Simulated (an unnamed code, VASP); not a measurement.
**One calculation of CaHN, two programs**

```
Ca H N
1.0
    -1.76404    1.76404    2.83903
     1.76404   -1.76404    2.83903
     1.76404    1.76404   -2.83903
Ca H N
1 1 1
Direct
  0.05172 0.05172 0.00000
  0.63994 0.63994 0.00000
  0.45835 0.45835 0.00000
```

Alike in both runs: task single point; functional r2SCANh; k mesh 4 × 4 × 4; no spin polarisation.

|  | VASP | unnamed code |
| --- | --- | --- |
| version | VASP 6.6.1 | unnamed code |
| potentials or method | VASP PAW PBE potentials, release 64 (Ca_sv, H, N), cutoff 580 eV | plane waves, PAW |
| occupations | gaussian, width 0.01 eV | fixed |
| valence electrons in the cell | 16 | 16 |

The unnamed code gave:

```
gap on the k mesh at the Fermi level (eV) : 3.39
```

**Question.** What did VASP give for the same quantities?

**Answer.** gap on the k mesh at the Fermi level (eV): 3.41.

VASP's potentials were made for PBE, not for r2SCANh.

The k mesh is coarse, so the values compare programs but aren't converged.
